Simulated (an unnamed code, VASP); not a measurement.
P: VASP beside the unnamed code

INCAR

```
SYSTEM = P
ALGO     = Normal         ! electronic algorithm
EDIFF    = 1E-6           ! SCF threshold, eV
ENCUT    = 520            ! plane-wave cutoff, eV
GGA      = PS             ! functional
ISIF     = 2              ! what is computed and relaxed
ISMEAR   = 0              ! smearing method
LASPH    = .True.         ! aspherical terms in the spheres
LCHARG   = .False.        ! write CHGCAR
LREAL    = .False.        ! projectors in reciprocal space
LWAVE    = .False.        ! write WAVECAR
NBANDS   = 18             ! bands
NELM     = 100            ! most SCF steps
PREC     = Accurate       ! precision mode
SIGMA    = 0.05           ! smearing width, eV
```

The input KPOINTS:

```
k-points
0
Gamma
  8 1 6
  0 0 0
```

The input POSCAR:

```
P
1.0
    3.3828981148      0.0000000000      0.0000000000
    0.0000000000     35.9209894825      0.0000000000
    0.0000000000      0.0000000000      4.4369100789
P
4
Direct
    0.0000000000      0.9696876236      0.5826201292
    0.0000000000      0.0303123764      0.4173798708
    0.5000000000      0.0303123764      0.0826201292
    0.5000000000      0.9696876236      0.9173798708
```

Input for the unnamed code:

```yaml
crystal:
  lattice:
    - [3.3828981148, 0.0, 0.0]
    - [0.0, 35.9209894825, 0.0]
    - [0.0, 0.0, 4.4369100789]
  atoms:
    - { symbol: P, position: [0.0, 0.9696876236, 0.5826201292] }
    - { symbol: P, position: [0.0, 0.0303123764, 0.4173798708] }
    - { symbol: P, position: [0.5, 0.0303123764, 0.0826201292] }
    - { symbol: P, position: [0.5, 0.9696876236, 0.9173798708] }
basis:
  ecutwfc: 420
kpoints:
  mp_grid: { grid: [8, 1, 6] }
hamiltonian:
  xc: pbesol
scf:
  occupations: { method: gaussian, width: 0.05 }
output:
  forces: true
  stress: true
  eigenvalues: true
```

Change from the starting cell: strain +0.0300 x Voigt [1, 1, 0, 0, 0, 0], atoms carried along.

Alike in both runs: task single point; functional PBEsol; k mesh 8 × 1 × 6; occupations gaussian, width 0.05 eV; no spin polarisation.

|  | VASP | unnamed code |
| --- | --- | --- |
| version | VASP 6.6.1 | unnamed code |
| potentials or method | VASP PAW PBE potentials, release 64 (P) | scalar-relativistic, plane waves, PAW |
| plane-wave cutoff (eV) | 520 | 420 |
| valence electrons in the cell | 20 | 20 |

|  | VASP | unnamed code | unnamed code less VASP |
| --- | --- | --- | --- |
| gap on the k mesh at the Fermi level (eV) | 0.60 | 0.58 | -0.015 |
| least direct gap on the mesh (eV) | 0.60 | 0.58 | -0.015 |
| rms of the force components (eV/Å) | 0.300 | 0.290 | -0.0093 |

VASP's potentials were made for PBE, not for PBEsol. Atom by atom the forces differ by 0.012 eV/Å (rms over components).

Time and hardware:

- unnamed code: 7.2 s of wall time on 1 thread of an Intel Xeon Platinum 8488C (Sapphire Rapids), started by `dft run input.yaml --threads 1 --pin off --max-ram 2560MiB --backend cpu --events-out ev --progress --plain --runs-dir out`.

Each time is that of a single run on a host shared with other jobs, which can slow it. A time includes anything else that the run computed. The unnamed code was a development build. These times show the scale of the cost.
